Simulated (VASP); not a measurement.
Runs of VASP 6.6.1 on Bi2Se3. The structure is that of space group R-3m (No. 166), or close to it. The cells are those of the table. 

```tsv
task	cell	gap on the mesh (eV)	pressure (GPa)	largest force (eV/Å)
electric field gradients	a = 9.906 Å, angles 24.3°, 5 atoms	0.16	-1.5	0.13
electric field gradients	a = 9.808 Å, angles 24.3°, 5 atoms	0.13	(c)	0.22
electric field gradients	a = 10.033 Å, angles 24.3°, 5 atoms	0.18	(a)	0.32
single point	a = 9.774 Å, angles 24.3°, 5 atoms	0.12	(b)	0.26
```

Alike in all rows: level PBEsol; potentials or basis VASP PAW PBE potentials, release 64 (Bi_d, Se); no spin polarisation; k mesh 6 × 6 × 6; cutoff (eV) 520; smearing fermi-dirac 0.03 eV.

Task: Estimate the missing entries.

Result: (a) -3.5; (b) 1.0; (c) 0.3.

Caveats: the PAW data sets were made with another functional, which shifts forces and pressure a little; spin-orbit coupling is left out, which moves the levels of the heavy elements; the cell stands under tension (at least some runs).

A k mesh can miss the band edges, and the runs leave out spin-orbit coupling on Bi, Se.

Run times: 4 timed runs behind this (inputs of 5 atoms) took 11 to 15 min of wall time each, on one MPI rank of AMD EPYC 9R45 (Zen 5) or Intel Xeon 8481C. Among them: PBEsol single point, 15 min. Launch command: `mpirun -np 1 vasp_std > vasp.out`. The hosts were shared with other jobs, which can slow a run.
